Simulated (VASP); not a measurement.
Input of a VASP 6.6.1 run:

The input INCAR:

```
SYSTEM = GaP
PREC = Accurate ; ENCUT = 450
EDIFF = 1E-7 ; ISMEAR = 0
SIGMA = 0.01 ; LREAL = .False.
LASPH = .True. ; NELM = 120
ALGO = Normal ; ISIF = 2
LWAVE = .False. ; LCHARG = .False.
GGA = PE ; IBRION = 2
NSW = 80 ; EDIFFG = -0.01
GGA_COMPAT = .False. ; NELMIN = 4
```

File KPOINTS:

```
Automatic mesh
0
Gamma
  4 4 4
  0 0 0
```

POSCAR

```
GaP
1.0
    0.0000000000      2.7252500000      2.7252500000
    2.7252500000      0.0000000000      2.7252500000
    2.7252500000      2.7252500000      0.0000000000
Ga P
1 1
Direct
    0.0000000000      0.0000000000      0.0000000000
    0.2500000000      0.2500000000      0.2500000000
```

Potentials or basis: VASP PAW PBE potentials, release 64 (Ga_d, P).

Launch:

```bash
$ cat potpaw_PBE.64/Ga_d/POTCAR potpaw_PBE.64/P/POTCAR > POTCAR
$ mpirun -np 1 vasp_std > vasp.out
```

Question: Estimate the band gap on the k mesh.

Answer: 1.63 eV (least direct gap 1.82 eV).

Final structure:
```
Ga P
1.0
     0.00000    2.72525    2.72525
     2.72525    0.00000    2.72525
     2.72525    2.72525    0.00000
Ga P
1 1
Cartesian
  0.0000 0.0000 0.0000
  1.3626 1.3626 1.3626
```

Caveat: the k points lie up to 0.50 Å⁻¹ apart; the relaxation stopped at its first step, so nothing moved. A k mesh can miss the band edges.

The PBE relaxation behind this (2 atoms in its input) took 5.3 s of wall time on one MPI rank of AMD EPYC 7R13 (Zen 3). The host was shared with other jobs.
